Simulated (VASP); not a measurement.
# CuO (P1) in VASP: settings compared

CuO is run at these levels: PBE, BLYP; tasks: single point.

All numbers are computed with VASP 6.6.1; they aren't measurements. Logs are shortened: lines on timing, memory, paths and dates and some standing lists are left out, and cuts for length are marked.

## (1) The cell of the first run

The typed cell holds 2 atoms: a = 2.993 Å, b = 2.993 Å, c = 2.993 Å, α = 60.00°, β = 60.00°, γ = 60.00°.

## (2) Single point, PBE

The input, INCAR:

```
SYSTEM = CuO
PREC = Accurate ; ENCUT = 820
EDIFF = 1E-6 ; ISMEAR = -1
SIGMA = 0.05 ; LREAL = .False.
LASPH = .True. ; NELM = 120
ALGO = Normal ; ISIF = 2
LWAVE = .False. ; LCHARG = .False.
GGA = PE ; NBANDS = 20
GGA_COMPAT = .False.
```

The input, KPOINTS:

```
regular mesh
0
Gamma
  15 15 15
  0 0 0
```

The input, POSCAR:

```
CuO
1.0
    0.0000000000      2.1165600000      2.1165600000
    2.1165600000      0.0000000000      2.1165600000
    2.1165600000      2.1165600000      0.0000000000
Cu O
1 1
Direct
    0.0294977200      0.0281008700      0.9080259900
    0.4705022800      0.4718991300      0.5919740100
```

Potentials or basis: VASP PAW PBE potentials, release 64 (Cu_sv_GW, O).

On the command line:

```bash
$ cat potpaw_PBE.64/Cu_sv_GW/POTCAR potpaw_PBE.64/O/POTCAR > POTCAR
$ mpirun -np 1 vasp_std > vasp.out
```

OUTCAR:

```text
SYSTEM = CuO
   PREC = Accurate
   ENCUT = 820
   EDIFF = 1E-6
   ISMEAR = -1
   LREAL = .False.
   LASPH = .True.
   NELM = 120
   ISIF = 2
   GGA = PE

 ion  position               nearest neighbor table
   1  0.029  0.028  0.908-   2 1.88   2 1.89   2 1.91
   2  0.471  0.472  0.592-   1 1.88   1 1.89   1 1.91

  LATTYP: Found a face centered cubic cell.
 ALAT       =     4.2331200000

  Lattice vectors:

 A1 = (   0.0000000000,   2.1165600000,   2.1165600000)
 A2 = (   2.1165600000,   0.0000000000,   2.1165600000)
 A3 = (   2.1165600000,   2.1165600000,   0.0000000000)

Analysis of symmetry for initial positions (statically):
=====================================================================
 Subroutine PRICEL returns:
 Original cell was already a primitive cell.

 Routine SETGRP: Setting up the symmetry group for a
 face centered cubic supercell.

 Subroutine GETGRP returns: Found  1 space group operations
 (whereof  1 operations were pure point group operations)
 out of a pool of 48 trial point group operations.

The static configuration has the point symmetry C_1 .

Analysis of symmetry for dynamics (positions and initial velocities):
=====================================================================
 Subroutine PRICEL returns:
 Original cell was already a primitive cell.

 Routine SETGRP: Setting up the symmetry group for a
 face centered cubic supercell.

 Subroutine GETGRP returns: Found  1 space group operations
 (whereof  1 operations were pure point group operations)
 out of a pool of 48 trial point group operations.

The dynamic configuration has the point symmetry C_1 .

 Subroutine INISYM returns: Found  1 space group operations
 (whereof  1 operations are pure point group operations),
 and found     1 'primitive' translations

----------------------------------------------------------------------------------------

                                     Primitive cell

  volume of cell :      18.9636

  direct lattice vectors                    reciprocal lattice vectors
     0.000000000  2.116560000  2.116560000    -0.236232377  0.236232377  0.236232377
     2.116560000  0.000000000  2.116560000     0.236232377 -0.236232377  0.236232377
     2.116560000  2.116560000  0.000000000     0.236232377  0.236232377 -0.236232377

  length of vectors
     2.993267858  2.993267858  2.993267858     0.409166479  0.409166479  0.409166479

  position of ions in fractional coordinates (direct lattice)
     0.029497720  0.028100870  0.908025990
     0.470502280  0.471899130  0.591974010

  ion indices of the primitive-cell ions
   primitive index   ion index
                 1           1
                 2           2

----------------------------------------------------------------------------------------

 KPOINTS: regular mesh

Automatic generation of k-mesh.
 Grid dimensions read from file:
 generate k-points for:   15   15   15

 Generating k-lattice:

  Cartesian coordinates                     Fractional coordinates (reciprocal lattice)
    -0.015748825  0.015748825  0.015748825     0.066666667  0.000000000  0.000000000
     0.015748825 -0.015748825  0.015748825     0.000000000  0.066666667  0.000000000
     0.015748825  0.015748825 -0.015748825     0.000000000  0.000000000  0.066666667

  Length of vectors
     0.027277765  0.027277765  0.027277765

  Shift w.r.t. Gamma in fractional coordinates (k-lattice)
     0.000000000  0.000000000  0.000000000

 Subroutine IBZKPT returns following result:
 ===========================================

 Found   1688 irreducible k-points:

 Following reciprocal coordinates:
            Coordinates               Weight
  0.000000  0.000000  0.000000      1.000000
  0.066667  0.000000  0.000000      2.000000
  0.000000  0.066667  0.000000      2.000000
  0.000000  0.000000  0.066667      2.000000
  0.066667  0.066667  0.066667      2.000000
  0.133333  0.000000  0.000000      2.000000
[... 16 lines left out ...]
  0.000000  0.400000  0.000000      2.000000
  0.000000  0.000000  0.400000      2.000000
 [... further k-points ...]
   k-points           NKPTS =   1688   k-points in BZ     NKDIM =   1688   number of bands    NBANDS=     20
   number of dos      NEDOS =    301   number of ions     NIONS =      2
   total plane-waves  NPLWV =  21952
   dimension x,y,z NGX =    28 NGY =   28 NGZ =   28
   dimension x,y,z NGXF=    56 NGYF=   56 NGZF=   56
   ions per type =               1   1
   NGX,Y,Z   is equivalent  to a cutoff of  15.55, 15.55, 15.55 a.u.
   NGXF,Y,Z  is equivalent  to a cutoff of  31.10, 31.10, 31.10 a.u.
 SYSTEM =  CuO
   PREC   = accura    normal or accurate (medium, high low for compatibility)
   ISTART =      0    job   : 0-new  1-cont  2-samecut
   ICHARG =      2    charge: 1-file 2-atom 10-const
   ISPIN  =      1    spin polarized calculation?
   LNONCOLLINEAR =      F non collinear calculations
   LSORBIT =      F    spin-orbit coupling
   LASPH  =      T    aspherical Exc in radial PAW
   ENCUT  =  820.0 eV  60.27 Ry    7.76 a.u.   6.99  6.99  6.99*2*pi/ulx,y,z
   NELM   =    120;   NELMIN=  2; NELMDL= -5     # of ELM steps
   EDIFF  = 0.1E-05   stopping-criterion for ELM
   LREAL  =      F    real-space projection
   EDIFFG = 0.1E-04   stopping-criterion for IOM
   NSW    =      0    number of steps for IOM
   IBRION =     -1    ionic relax: 0-MD 1-quasi-New 2-CG
   NFREE  =      0    steps in history (QN), initial steepest desc. (CG)
   ISIF   =      2    stress and relaxation
   ISYM   =      2    0-nonsym 1-usesym 2-fastsym
   POTIM  = 0.5000    time-step for ionic-motion
   TEBEG  =    0.0;   TEEND  =   0.0 temperature during run
   PSTRESS=    0.0 pullay stress
   NELECT =      25.0000    total number of electrons
   NUPDOWN=      -1.0000    fix difference up-down
   EMIN   =  10.00;   EMAX   =-10.00  energy-range for DOS
   EFERMI =   0.00;   METHOD = LEGACY
   ISMEAR =    -1;   SIGMA  =   0.05  broadening in eV -4-tet -1-fermi 0-gaus
   EFERMI_NEDOS =   21; number of points for ismear=-14 and -15
   IALGO  =     38    algorithm
   IMIX   =      4    mixing-type and parameters
     AMIX     =   0.40;   BMIX     =  1.00
     AMIX_MAG =   1.60;   BMIX_MAG =  1.00
  volume/ion in A,a.u.               =       9.48        63.99
  Fermi-wavevector in a.u.,A,eV,Ry     =   1.795068  3.392187 43.841636  3.222269
  Thomas-Fermi vector in A             =   2.856895
   LORBIT       =      0    0 simple, 1 ext, 2 COOP (PROOUT), +10 PAW based schemes
   GGA     = PE    functional components
   LHFCALC =     F    Hartree Fock is set to
   AEXX    =    0.0000 exact exchange contribution
   IVDW    =     0    specifies the selected vdW correction
   LEPSILON=     F    determine dielectric tensor
   LRPA    =     F    only Hartree local field effects (RPA)
 non-spin polarized calculation
  energy-cutoff  :      820.00
  volume of cell :       18.96
 maximum number of plane-waves:      1031
   NGX = 13   NGY = 13   NGZ = 13

 number of electron      24.9999999 magnetization

 Free energy of the ion-electron system (eV)
  ---------------------------------------------------
  ext. energy  EPLUGINS =         0.00000000
  ---------------------------------------------------
  free energy    TOTEN  =        -9.19398127 eV

  energy without entropy =       -9.17207251  energy(sigma->0) =       -9.18302689

 E-fermi :   6.2060     XC(G=0): -12.7550

 val. band max:        6.2059570011   @ k =  -0.4000   0.1333   0.0667
 cond. band min:       6.2061660378   @ k =  -0.2667   0.1333   0.0000
 fundamental gap:      0.0002090366
 Fermi energy:         6.2060073451

 k-point     1 :       0.0000    0.0000    0.0000
  band No.  band energies     occupation
      1    -106.0662      2.00000
      2     -63.5038      2.00000
      3     -63.4828      2.00000
      4     -63.3508      2.00000
      5     -13.5519      2.00000
      6       1.6140      2.00000
[... 12 lines left out ...]
     19      28.1103      0.00000
     20      28.1492      0.00000

 k-point     2 :       0.0667    0.0000    0.0000
  band No.  band energies     occupation
      1    -106.0662      2.00000
      2     -63.5045      2.00000
      3     -63.4832      2.00000
      4     -63.3510      2.00000
      5     -13.5067      2.00000
      6       1.4316      2.00000
[... 12 lines left out ...]
     19      27.6901      0.00000
     20      27.8568      0.00000

 k-point     3 :       0.0000    0.0667    0.0000
  band No.  band energies     occupation
      1    -106.0662      2.00000
      2     -63.5046      2.00000
      3     -63.4831      2.00000
      4     -63.3510      2.00000
      5     -13.5067      2.00000
      6       1.4247      2.00000
[... 12 lines left out ...]
     19      27.6983      0.00000
     20      27.8437      0.00000

 k-point     4 :       0.0000    0.0000    0.0667
  band No.  band energies     occupation
      1    -106.0662      2.00000
      2     -63.5040      2.00000
      3     -63.4830      2.00000
      4     -63.3517      2.00000
      5     -13.5075      2.00000
      6       1.5578      2.00000
[... 12 lines left out ...]
     19      27.6846      0.00000
     20      27.7258      0.00000

 k-point     5 :       0.0667    0.0667    0.0667
  band No.  band energies     occupation
      1    -106.0662      2.00000
      2     -63.5040      2.00000
      3     -63.4837      2.00000
      4     -63.3510      2.00000
      5     -13.5068      2.00000
      6       1.4655      2.00000
[... 12 lines left out ...]
     19      27.6641      0.00000
     20      27.8993      0.00000
[... 353 lines left out ...]
      6      -0.7126      2.00000
[... 12 lines left out ...]
     19      28.9437      0.00000
     20      29.2993      0.00000

 k-point    22 :       0.4000    0.0000    0.0000
  band No.  band energies     occupation
      1    -106.0655      2.00000
      2     -63.5158      2.00000
      3     -63.4885      2.00000
      4     -63.3546      2.00000
      5     -12.4894      2.00000
      6      -1.1448      2.00000
[... 12 lines left out ...]
     19      29.9735      0.00000
     20      30.0798      0.00000

 k-point    23 :       0.0000    0.4000    0.0000
  band No.  band energies     occupation
      1    -106.0655      2.00000
      2     -63.5174      2.00000
      3     -63.4868      2.00000
      4     -63.3547      2.00000
      5     -12.4891      2.00000
      6      -1.1471      2.00000
[... 12 lines left out ...]
     19      29.9829      0.00000
     20      30.0676      0.00000

 k-point    24 :       0.0000    0.0000    0.4000
  band No.  band energies     occupation
      1    -106.0656      2.00000
      2     -63.5064      2.00000
      3     -63.4854      2.00000
      4     -63.3655      2.00000
      5     -12.5040      2.00000
      6      -0.7818      2.00000
[... 12 lines left out ...]
     19      30.0391      0.00000
     20      30.0574      0.00000

 [... further k-points ...]

------------------------ aborting loop because EDIFF is reached ----------------------------------------

  FORCE on cell =-STRESS in cart. coord.  units (eV):
  Direction    XX          YY          ZZ          XY          YZ          ZX
  --------------------------------------------------------------------------------------
  -------------------------------------------------------------------------------------
  Total        2.2962613      2.1952053      1.8758148     -0.5106421      0.4011388      0.4245921
  in kB      194.0037561    185.4658624    158.4815783    -43.1425119     33.8909338     35.8724277
  external PRESSURE =     179.3170656 kB  Pullay stress =       0.0000000 kB

 VOLUME and BASIS-vectors are now :
 -----------------------------------------------------------------------------
  energy-cutoff  :      820.00
  volume of cell :       18.96
      direct lattice vectors                 reciprocal lattice vectors
     0.000000000  2.116560000  2.116560000    -0.236232377  0.236232377  0.236232377
     2.116560000  0.000000000  2.116560000     0.236232377 -0.236232377  0.236232377
     2.116560000  2.116560000  0.000000000     0.236232377  0.236232377 -0.236232377

 POSITION                                       TOTAL-FORCE (eV/Angst)
 -----------------------------------------------------------------------------------
      1.98137      1.98433      0.12191         0.636327      0.581244     -0.415900
      2.25175      2.24879      1.99465        -0.636327     -0.581244      0.415900
 -----------------------------------------------------------------------------------
    total drift:                                0.002883      0.003083     -0.002586

  FREE ENERGIE OF THE ION-ELECTRON SYSTEM (eV)
  ---------------------------------------------------
  free  energy   TOTEN  =        -9.1939812668 eV

  energy  without entropy=       -9.1720725116  energy(sigma->0) =       -9.18302689
```

It took 9.5 min on 1 thread of Intel Xeon 6975P-C (Granite Rapids), shared host; peak memory 1.4 GiB.

What came out:

| Quantity | Value |
| --- | --- |
| Free energy | -9.1940 eV |
| Pressure | 17.9 GPa |
| Largest force | 0.957 eV/Å |
| Band gap on the k mesh | zero (an odd number of electrons rules out a gap without spin polarisation) |

Forces on the atoms (eV/Å):
```
Cu   0.636  0.581 -0.416
O   -0.636 -0.581  0.416
```

Caveat: the cell stands under pressure; an odd number of electrons without spin polarisation forces a metal; a magnetic or distorted state may lie lower; semilocal functionals often make such compounds metallic where correlation or magnetic order opens a gap, which also shifts bond lengths. With open d or f shells a metallic result of PBE can be an artefact of self-interaction; +U or a hybrid may open a gap.

## (3) Single point, BLYP

This run uses another cell than the first one, of 9.67 Å³/atom.

The input, INCAR:

```
SYSTEM = CuO
AGGAC    = 1.0          
AGGAX    = 1.0          
ALDAC    = 0.0          
ALDAX    = 1.0          
ALGO     = Normal         ! electronic algorithm
EDIFF    = 1E-6           ! SCF threshold, eV
ENCUT    = 820            ! plane-wave cutoff, eV
GGA      = B5             ! functional
GGA_COMPAT= .False.      
ISIF     = 2              ! what is computed and relaxed
ISMEAR   = -1             ! smearing method
LASPH    = .True.         ! aspherical terms in the spheres
LCHARG   = .False.        ! write CHGCAR
LREAL    = .False.        ! projectors in reciprocal space
LWAVE    = .False.        ! write WAVECAR
NBANDS   = 20             ! bands
NELM     = 120            ! most SCF steps
PREC     = Accurate       ! precision mode
SIGMA    = 0.05           ! smearing width, eV
```

The input, KPOINTS:

```
k-points
0
Gamma
  11 11 11
  0 0 0
```

The input, POSCAR:

```
CuO
1.0
    0.0000000000      2.1305773621      2.1305773621
    2.1305773621      0.0000000000      2.1305773621
    2.1305773621      2.1305773621      0.0000000000
Cu O
1 1
Direct
    0.0294977200      0.0281008700      0.9080259900
    0.4705022800      0.4718991300      0.5919740100
```

Potentials or basis: VASP PAW PBE potentials, release 64 (Cu_sv_GW, O).

On the command line:

```bash
$ cat potpaw_PBE.64/Cu_sv_GW/POTCAR potpaw_PBE.64/O/POTCAR > POTCAR
$ mpirun -np 1 vasp_std > vasp.out
```

It took 7.8 min on 1 thread of Intel Xeon Platinum 8259CL at 2.50GHz (Skylake/Cascade Lake), shared host; peak memory 0.66 GiB.

It converged, with:

| Item | Value |
| --- | --- |
| Free energy | -8.3755 eV |
| Pressure | 21.4 GPa |
| Largest force | 0.932 eV/Å |
| Band gap on the k mesh | zero (an odd number of electrons rules out a gap without spin polarisation) |

Forces in eV/Å, atoms in the order of the input:
```
Cu   0.622  0.567 -0.400
O   -0.622 -0.567  0.400
```

Stress tensor (GPa, compression positive):
```
22.87 -4.03  3.33
-4.03 22.04  3.14
 3.33  3.14 19.37
```

Levels at points of the mesh, in eV from the Fermi level:
| k point | band 11 | band 12 | band 13 | band 14 | band 15 | band 16 |
| --- | --- | --- | --- | --- | --- | --- |
| (0.00, 0.00, 0.00) | -0.53 | -0.22 | -0.19 | 1.61 | 17.11 | 18.17 |

Caveat: the cell stands under pressure; the PAW data sets were made with another functional, which shifts forces and pressure a little; an odd number of electrons without spin polarisation forces a metal; a magnetic or distorted state may lie lower; semilocal functionals often make such compounds metallic where correlation or magnetic order opens a gap, which also shifts bond lengths.
